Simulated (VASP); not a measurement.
# SiGe (P1) in VASP: single point with r2SCAN

Aim: the single point of SiGe with r2SCAN.

Everything below comes from runs of VASP 6.6.1. Logs are shortened: lines on timing, memory, paths and dates and some standing lists are left out, and cuts for length are marked.

### 1 The cell of the first run

The typed cell holds 16 atoms: a = 6.395 Å, b = 6.395 Å, c = 6.395 Å, α = 90.00°, β = 90.00°, γ = 90.00°.

### 2 Single point, r2SCAN

File POSCAR:

```
SiGe
1.0
    6.3951580000      0.0000000000      0.0000000000
    0.0000000000      6.3951580000      0.0000000000
    0.0000000000      0.0000000000      6.3951580000
Ge Si
8 8
Direct
    0.0120584980     -0.0054594429     -0.0044493037
    0.0043287437      0.0037900549      0.4961311355
   -0.0014165405      0.4909311076     -0.0040993514
    0.0001279093      0.4963778846      0.5059063435
    0.4942059289      0.0107060686      0.0041603351
    0.5076409371      0.0185887511      0.5024146393
    0.4982386674      0.4860755590     -0.0066062480
    0.5029497317      0.5033553510      0.5091054826
    0.2403635688      0.2575318702      0.2492749984
    0.2305392611      0.2526212800      0.7513140410
    0.2584186348      0.7481743219      0.2640619669
    0.2315462730      0.7524667882      0.7373444096
    0.7556976700      0.2326680592      0.2472778624
    0.7424346670      0.2314214911      0.7354540732
    0.7726210986      0.7597210264      0.2363647622
    0.7389424937      0.7526811691      0.7576122435
```

File INCAR.step1:

```
ALGO     = Normal         # electronic algorithm
EDIFF    = 1E-4           # SCF threshold, eV
ENCUT    = 520            # plane-wave cutoff, eV
GGA      = PE             # functional
ISMEAR   = -1             # smearing method
LASPH    = T              # aspherical terms in the spheres
LCHARG   = F              # write CHGCAR
LREAL    = Auto         
LWAVE    = T              # write WAVECAR
NBANDS   = 86             # bands
NELM     = 60             # most SCF steps
PREC     = Accurate       # precision mode
SIGMA    = 0.039          # smearing width, eV
```

File INCAR.step2:

```
ALGO     = Normal         # electronic algorithm
EDIFF    = 1E-6           # SCF threshold, eV
ENCUT    = 520            # plane-wave cutoff, eV
ISIF     = 2              # what is computed and relaxed
ISMEAR   = -1             # smearing method
ISTART   = 1            
LASPH    = T              # aspherical terms in the spheres
LCHARG   = F              # write CHGCAR
LMIXTAU  = T            
LREAL    = Auto         
LWAVE    = F              # write WAVECAR
METAGGA  = R2SCAN         # meta-GGA
NBANDS   = 86             # bands
NELM     = 60             # most SCF steps
PREC     = Accurate       # precision mode
SIGMA    = 0.039          # smearing width, eV
```

File KPOINTS:

```
k-points
0
Gamma
  2 2 2
```

Potentials or basis: VASP PAW PBE potentials, release 64 (Ge_d, Si).

Launch:

```console
$ cat potpaw_PBE.64/Ge_d/POTCAR potpaw_PBE.64/Si/POTCAR > POTCAR
$ cp INCAR.step1 INCAR
$ mpirun -np 1 vasp_std > vasp.out
$ cp INCAR.step2 INCAR
$ mpirun -np 1 vasp_std > vasp.out
```

OUTCAR:

```text
EDIFF = 1E-6
   ENCUT = 520
   ISIF = 2
   ISMEAR = -1
   ISTART = 1
   LASPH = T
   LREAL = Auto
   METAGGA = R2SCAN
   NELM = 60
   PREC = Accurate

 ion  position               nearest neighbor table
   1  0.012  0.995  0.996-  15 2.64  12 2.66  10 2.67   9 2.76  13 2.76  16 2.79  11 2.81  14 2.83

   2  0.004  0.004  0.496-  12 2.66  13 2.68  14 2.70  10 2.70  15 2.72   9 2.72  11 2.74  16 2.87

   3  0.999  0.491  0.996-  10 2.64   9 2.69  15 2.72  13 2.78  12 2.78  16 2.81  14 2.87  11 2.90

   4  0.000  0.496  0.506-  12 2.66  10 2.66   9 2.72  11 2.78  14 2.78  15 2.82  13 2.83  16 2.84

   5  0.494  0.011  0.004-  13 2.69  14 2.73   9 2.75  16 2.77  10 2.80  11 2.80  15 2.82  12 2.91

   6  0.508  0.019  0.502-  14 2.52  13 2.66  16 2.78  11 2.80   9 2.81  10 2.81  12 2.88  15 2.92

   7  0.498  0.486  0.993-   9 2.74  16 2.75  10 2.75  14 2.80  13 2.82  11 2.86  12 2.91  15 2.93

   8  0.503  0.503  0.509-  16 2.71  11 2.71  14 2.73  12 2.77  10 2.83   9 2.84  13 2.90  15 2.95

   9  0.240  0.258  0.249-   3 2.69   4 2.72   2 2.72   7 2.74   5 2.75   1 2.76   6 2.81   8 2.84
                            13 3.10  11 3.14
  10  0.231  0.253  0.751-   3 2.64   4 2.66   1 2.67   2 2.70   7 2.75   5 2.80   6 2.81   8 2.83
                            14 3.13
  11  0.258  0.748  0.264-   8 2.71   2 2.74   4 2.78   6 2.80   5 2.80   1 2.81   7 2.86   3 2.90
                            12 3.03  15 3.11   9 3.14
  12  0.232  0.752  0.737-   4 2.66   2 2.66   1 2.66   8 2.77   3 2.78   6 2.88   5 2.91   7 2.91
                            11 3.03
  13  0.756  0.233  0.247-   6 2.66   2 2.68   5 2.69   1 2.76   3 2.78   7 2.82   4 2.83   8 2.90
                            15 3.03   9 3.10  14 3.12
  14  0.742  0.231  0.735-   6 2.52   2 2.70   8 2.73   5 2.73   4 2.78   7 2.80   1 2.83   3 2.87
                            16 3.06  13 3.12  10 3.13
  15  0.773  0.760  0.236-   1 2.64   2 2.72   3 2.72   4 2.82   5 2.82   6 2.92   7 2.93   8 2.95
                            13 3.03  16 3.07  11 3.11
  16  0.739  0.753  0.758-   8 2.71   7 2.75   5 2.77   6 2.78   1 2.79   3 2.81   4 2.84   2 2.87
                            14 3.06  15 3.07

  LATTYP: Found a simple cubic cell.
 ALAT       =     6.3951580000

  Lattice vectors:

 A1 = (   6.3951580000,   0.0000000000,   0.0000000000)
 A2 = (   0.0000000000,   6.3951580000,   0.0000000000)
 A3 = (   0.0000000000,   0.0000000000,   6.3951580000)

Analysis of symmetry for initial positions (statically):
=====================================================================
 Subroutine PRICEL returns:
 Original cell was already a primitive cell.

 Routine SETGRP: Setting up the symmetry group for a
 simple cubic supercell.

 Subroutine GETGRP returns: Found  1 space group operations
 (whereof  1 operations were pure point group operations)
 out of a pool of 48 trial point group operations.

The static configuration has the point symmetry C_1 .

Analysis of symmetry for dynamics (positions and initial velocities):
=====================================================================
 Subroutine PRICEL returns:
 Original cell was already a primitive cell.

 Routine SETGRP: Setting up the symmetry group for a
 simple cubic supercell.

 Subroutine GETGRP returns: Found  1 space group operations
 (whereof  1 operations were pure point group operations)
 out of a pool of 48 trial point group operations.

The dynamic configuration has the point symmetry C_1 .

 Subroutine INISYM returns: Found  1 space group operations
 (whereof  1 operations are pure point group operations),
 and found     1 'primitive' translations

----------------------------------------------------------------------------------------

                                     Primitive cell

  volume of cell :     261.5495

  direct lattice vectors                    reciprocal lattice vectors
     6.395158000  0.000000000  0.000000000     0.156368302  0.000000000  0.000000000
     0.000000000  6.395158000  0.000000000     0.000000000  0.156368302  0.000000000
     0.000000000  0.000000000  6.395158000     0.000000000  0.000000000  0.156368302

  length of vectors
     6.395158000  6.395158000  6.395158000     0.156368302  0.156368302  0.156368302

  position of ions in fractional coordinates (direct lattice)
     0.012058498  0.994540557  0.995550696
     0.004328744  0.003790055  0.496131136
     0.998583459  0.490931108  0.995900649
     0.000127909  0.496377885  0.505906344
     0.494205929  0.010706069  0.004160335
     0.507640937  0.018588751  0.502414639
[... 8 lines left out ...]
     0.772621099  0.759721026  0.236364762
     0.738942494  0.752681169  0.757612243

  ion indices of the primitive-cell ions
   primitive index   ion index
                 1           1
                 2           2
                 3           3
                 4           4
                 5           5
                 6           6
[... 8 lines left out ...]
                15          15
                16          16

----------------------------------------------------------------------------------------

 KPOINTS: k-points

Automatic generation of k-mesh.
 Grid dimensions read from file:
 generate k-points for:    2    2    2

 Generating k-lattice:

  Cartesian coordinates                     Fractional coordinates (reciprocal lattice)
     0.078184151  0.000000000  0.000000000     0.500000000  0.000000000  0.000000000
     0.000000000  0.078184151  0.000000000     0.000000000  0.500000000  0.000000000
     0.000000000  0.000000000  0.078184151     0.000000000  0.000000000  0.500000000

  Length of vectors
     0.078184151  0.078184151  0.078184151

  Shift w.r.t. Gamma in fractional coordinates (k-lattice)
     0.000000000  0.000000000  0.000000000

 Subroutine IBZKPT returns following result:
 ===========================================

 Found      8 irreducible k-points:

 Following reciprocal coordinates:
            Coordinates               Weight
  0.000000  0.000000  0.000000      1.000000
  0.500000  0.000000  0.000000      1.000000
  0.000000  0.500000  0.000000      1.000000
  0.000000  0.000000  0.500000      1.000000
  0.500000  0.500000  0.000000      1.000000
  0.000000  0.500000  0.500000      1.000000
  0.500000  0.000000  0.500000      1.000000
  0.500000  0.500000  0.500000      1.000000
   k-points           NKPTS =      8   k-points in BZ     NKDIM =      8   number of bands    NBANDS=     86
   number of dos      NEDOS =    301   number of ions     NIONS =     16
   total plane-waves  NPLWV = 110592
   dimension x,y,z NGX =    48 NGY =   48 NGZ =   48
   dimension x,y,z NGXF=    96 NGYF=   96 NGZF=   96
   ions per type =               8   8
   NGX,Y,Z   is equivalent  to a cutoff of  12.48, 12.48, 12.48 a.u.
   NGXF,Y,Z  is equivalent  to a cutoff of  24.96, 24.96, 24.96 a.u.
 SYSTEM =  unknown system
   PREC   = accura    normal or accurate (medium, high low for compatibility)
   ISTART =      1    job   : 0-new  1-cont  2-samecut
   ICHARG =      0    charge: 1-file 2-atom 10-const
   ISPIN  =      1    spin polarized calculation?
   LNONCOLLINEAR =      F non collinear calculations
   LSORBIT =      F    spin-orbit coupling
   LASPH  =      T    aspherical Exc in radial PAW
   ENCUT  =  520.0 eV  38.22 Ry    6.18 a.u.  11.89 11.89 11.89*2*pi/ulx,y,z
   NELM   =     60;   NELMIN=  2; NELMDL=  0     # of ELM steps
   EDIFF  = 0.1E-05   stopping-criterion for ELM
   LREAL  =      T    real-space projection
   EDIFFG = 0.1E-04   stopping-criterion for IOM
   NSW    =      0    number of steps for IOM
   IBRION =     -1    ionic relax: 0-MD 1-quasi-New 2-CG
   NFREE  =      0    steps in history (QN), initial steepest desc. (CG)
   ISIF   =      2    stress and relaxation
   ISYM   =      2    0-nonsym 1-usesym 2-fastsym
   POTIM  = 0.5000    time-step for ionic-motion
   TEBEG  =    0.0;   TEEND  =   0.0 temperature during run
   PSTRESS=    0.0 pullay stress
   NELECT =     144.0000    total number of electrons
   NUPDOWN=      -1.0000    fix difference up-down
   EMIN   =  10.00;   EMAX   =-10.00  energy-range for DOS
   EFERMI =   0.00;   METHOD = LEGACY
   ISMEAR =    -1;   SIGMA  =   0.04  broadening in eV -4-tet -1-fermi 0-gaus
   EFERMI_NEDOS =   21; number of points for ismear=-14 and -15
   IALGO  =     38    algorithm
   IMIX   =      4    mixing-type and parameters
     AMIX     =   0.40;   BMIX     =  1.00
     AMIX_MAG =   1.60;   BMIX_MAG =  1.00
  volume/ion in A,a.u.               =      16.35       110.31
  Fermi-wavevector in a.u.,A,eV,Ry     =   1.341769  2.535576 24.495164  1.800344
  Thomas-Fermi vector in A             =   2.469976
   LORBIT       =      0    0 simple, 1 ext, 2 COOP (PROOUT), +10 PAW based schemes
   METAGGA = R2SCAN    functional components
   LHFCALC =     F    Hartree Fock is set to
   AEXX    =    0.0000 exact exchange contribution
   IVDW    =     0    specifies the selected vdW correction
   LEPSILON=     F    determine dielectric tensor
   LRPA    =     F    only Hartree local field effects (RPA)
 non-spin polarized calculation
  energy-cutoff  :      520.00
  volume of cell :      261.55
 maximum number of plane-waves:      7088
 NGX is ok and might be reduce to    48
   NGX = 23   NGY = 23   NGZ = 23

 number of electron     144.0000029 magnetization

 Free energy of the ion-electron system (eV)
  ---------------------------------------------------
  ext. energy  EPLUGINS =         0.00000000
  ---------------------------------------------------
  free energy    TOTEN  =      -170.94421813 eV

  energy without entropy =     -170.92163840  energy(sigma->0) =     -170.93292826

 E-fermi :   8.4760     XC(G=0): -12.4085

 val. band max:        8.1684830396   @ k =   0.5000   0.5000   0.0000
 cond. band min:       8.4990656010   @ k =   0.0000   0.5000   0.0000
 fundamental gap:      0.3305825614
 Fermi energy:         8.4759915287

 k-point     1 :       0.0000    0.0000    0.0000
  band No.  band energies     occupation
      1     -17.1731      2.00000
      2     -17.1722      2.00000
      3     -17.1710      2.00000
      4     -17.1675      2.00000
      5     -17.1648      2.00000
      6     -17.1474      2.00000
[... 76 lines left out ...]
     83      11.8227      0.00000
     84      11.8910      0.00000

 k-point     2 :       0.5000    0.0000    0.0000
  band No.  band energies     occupation
      1     -17.1726      2.00000
      2     -17.1709      2.00000
      3     -17.1671      2.00000
      4     -17.1640      2.00000
      5     -17.1547      2.00000
      6     -17.1430      2.00000
[... 511 lines left out ...]
     83      10.6556      0.00000
     84      10.7109      0.00000

 k-point     8 :       0.5000    0.5000    0.5000
  band No.  band energies     occupation
      1     -17.1631      2.00000
      2     -17.1617      2.00000
      3     -17.1606      2.00000
      4     -17.1462      2.00000
      5     -17.1448      2.00000
      6     -17.1434      2.00000
[... 76 lines left out ...]
     83      11.9160      0.00000
     84      11.9660      0.00000
 [bands above 84 left out]

------------------------ aborting loop because EDIFF is reached ----------------------------------------

  FORCE on cell =-STRESS in cart. coord.  units (eV):
  Direction    XX          YY          ZZ          XY          YZ          ZX
  --------------------------------------------------------------------------------------
  -------------------------------------------------------------------------------------
  Total       -1.1231240     -0.5538186      0.3778314      0.2904172      0.2526525      0.1742468
  in kB       -6.8799369     -3.3925344      2.3144871      1.7790130      1.5476769      1.0673864
  external PRESSURE =      -2.6526614 kB  Pullay stress =       0.0000000 kB

 VOLUME and BASIS-vectors are now :
 -----------------------------------------------------------------------------
  energy-cutoff  :      520.00
  volume of cell :      261.55
      direct lattice vectors                 reciprocal lattice vectors
     6.395158000  0.000000000  0.000000000     0.156368302  0.000000000  0.000000000
     0.000000000  6.395158000  0.000000000     0.000000000  0.156368302  0.000000000
     0.000000000  0.000000000  6.395158000     0.000000000  0.000000000  0.156368302

 POSITION                                       TOTAL-FORCE (eV/Angst)
 -----------------------------------------------------------------------------------
      0.07712      6.36024      6.36670        -0.164689     -0.156840      0.002239
      0.02768      0.02424      3.17284        -0.099606     -0.284652     -0.174575
      6.38610      3.13958      6.36894        -0.316716      0.200929      0.115381
      0.00082      3.17441      3.23535        -0.447921      0.185419     -0.299274
      3.16052      0.06847      0.02661        -0.126632     -0.467379      0.005021
      3.24644      0.11888      3.21302        -0.537681     -0.553985     -0.332039
[... 8 lines left out ...]
      4.94103      4.85854      1.51159        -0.265429     -0.260458      0.157469
      4.72565      4.81352      4.84505         0.003941     -0.014922      0.100754
 -----------------------------------------------------------------------------------
    total drift:                               -0.002405      0.000748     -0.001727

  FREE ENERGIE OF THE ION-ELECTRON SYSTEM (eV)
  ---------------------------------------------------
  free  energy   TOTEN  =      -170.9442181252 eV

  energy  without entropy=     -170.9216383959  energy(sigma->0) =     -170.93292826
```

Run time: 24 min. Hardware: 1 thread of Oxide Virtual Turin-like, shared host; peak memory 0.36 GiB.

What came out:

- Free energy: -170.9442 eV
- Pressure: -0.3 GPa
- Largest force: 0.840 eV/Å
- Band gap on the k mesh: zero (band 72 reaches 11.08 eV, above the bottom of band 73 at 7.67 eV)

Forces in eV/Å, atoms in the order of the input:
```
Ge  -0.165 -0.157  0.002
Ge  -0.100 -0.285 -0.175
Ge  -0.317  0.201  0.115
Ge  -0.448  0.185 -0.299
Ge  -0.127 -0.467  0.005
Ge  -0.538 -0.554 -0.332
Ge  -0.041  0.322  0.197
Ge   0.020  0.182 -0.331
Si   0.320  0.120  0.119
Si   0.480  0.055  0.026
Si   0.354 -0.061 -0.164
Si   0.473 -0.059  0.219
Si   0.022  0.405 -0.124
Si   0.327  0.387  0.482
Si  -0.265 -0.260  0.157
Si   0.004 -0.015  0.101
```

Caveat: the k points lie up to 0.49 Å⁻¹ apart; the PAW data sets were made with another functional, which shifts forces and pressure a little.
